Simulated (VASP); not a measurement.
Here is a VASP 6.6.1 calculation.

The input INCAR:

```
ALGO = Normal
DIPOL = 0.5 0.5 0.614
EDIFF = 1E-6
ENCUT = 400
GGA = PE
GGA_COMPAT = F
IDIPOL = 3
ISIF = 2
ISMEAR = 0
ISPIN = 2
IVDW = 12
LASPH = T
LCHARG = F
LDIPOL = T
LORBIT = 11
LREAL = F
LWAVE = F
MAGMOM = 2
NBANDS = 12
NELM = 200
NELMDL = -8
PREC = Accurate
SIGMA = 0.05
```

KPOINTS

```
k-points
0
Gamma
  6 6 1
```

The input POSCAR:

```
Si
1.0
    6.3091186387      0.0000000000      0.0000000000
   -3.1545593194      5.4638570166      0.0000000000
    0.0000000000      0.0000000000     23.2953301985
Si
1
Direct
    0.3333333333      0.1666666667      0.6137653379
```

Potentials or basis: VASP PAW PBE potentials, release 64 (Si).

Command:

```bash
$ cat potpaw_PBE.64/Si/POTCAR > POTCAR
$ mpirun -np 1 vasp_std > vasp.out
```

(1) Predict the band gap on the k mesh.

(2) What does it give for the dispersion energy per atom?

(3) Predict the site moments.

Answers

(1) zero (filled and empty bands overlap).

(2) -0.012 eV.

(3) Si +0.56 μB.

The PBE+D3(BJ) single point behind this needed 4.8 min of wall time on one MPI rank of Intel Xeon 8481C. The host was shared with other jobs, which can slow a run.
